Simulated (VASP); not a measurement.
Here is a VASP 6.6.1 calculation.

The input INCAR:

```
SYSTEM = MgC2
PREC = Accurate
ENCUT = 600
EDIFF = 1E-6
ISMEAR = 0
SIGMA = 0.01
LREAL = .FALSE.
LASPH = .TRUE.
NELM = 120
ALGO = Normal
ISIF = 2
LWAVE = .FALSE.
LCHARG = .FALSE.
GGA = PE
NBANDS = 12
GGA_COMPAT = .FALSE.
```

Contents of KPOINTS:

```
Automatic mesh
0
G
  6 6 6
  0 0 0
```

Contents of POSCAR:

```
MgC2
1.0
    0.0000000000      2.5581277903      2.5581277903
    2.5581277903      0.0000000000      2.5581277903
    2.5581277903      2.5581277903      0.0000000000
Mg C
1 2
Direct
    0.0000000000      0.0000000000      0.0000000000
    0.2500000000      0.2500000000      0.2500000000
    0.7500000000      0.7500000000      0.7500000000
```

Potentials or basis: VASP PAW PBE potentials, release 64 (Mg, C).

The run is started by

```sh
$ cat potpaw_PBE.64/Mg/POTCAR potpaw_PBE.64/C/POTCAR > POTCAR
$ mpirun -np 1 vasp_std > vasp.out
```

**Question.** Predict the pressure.

**Answer.** -0.2 GPa.

**Question.** Predict the band gap on the k mesh.

**Answer.** Zero (bands 5 and 6 overlap by 0.48 eV).

Run time: the PBE single point behind this (3 atoms in its input) took 8.6 s on one MPI rank of Intel Xeon 8481C. The host was shared with other jobs.
